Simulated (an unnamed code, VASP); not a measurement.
# Na: VASP beside the unnamed code

```
Na
1.0
     5.86513    0.00000    0.00000
    -2.93257    5.07935    0.00000
     0.00000    0.00000    3.42126
Na
2
Cartesian
  0.0000 3.3862 1.7106
  2.9326 1.6931 1.7106
```

Alike in both runs: task relaxation of cell and atoms; functional PBE; k mesh 12 × 12 × 16; occupations gaussian, width 0.1 eV; no spin polarisation.

```csv
,VASP,unnamed code
version,VASP 6.6.1,unnamed code
potentials or method,"VASP PAW PBE potentials, release 64 (Na_pv)","scalar-relativistic, plane waves, PAW"
plane-wave cutoff (eV),600,420
valence electrons in the cell,14,18
```

```tsv
	VASP	unnamed code	unnamed code less VASP
gap on the k mesh at the Fermi level, each at its own relaxed structure (eV)	none	none	-
relaxed volume (Å³/atom)	50.93	50.96	+0.033
relaxed length of the cell vector where the two differ most in proportion (Å)	3.418	3.421	+0.0032
```

A gap of «none» marks a metal or a gap that the smearing closes. VASP's potentials hold 14 valence electrons a cell and the unnamed code's 18, so a difference there can come from the potentials and not from the codes.

Time and hardware:

- unnamed code: 35 s of wall time on 1 thread of an Intel Xeon at 2.5 GHz (Skylake/Cascade Lake), started by `dft run input.yaml --threads 1 --pin off --max-ram 2560MiB --backend cpu --events-out ev --progress --plain --runs-dir out`.

Each run was timed once on a host shared with other jobs, which can slow it. The unnamed code's time covers its whole relaxation, of 2 steps. The unnamed code was a development build.
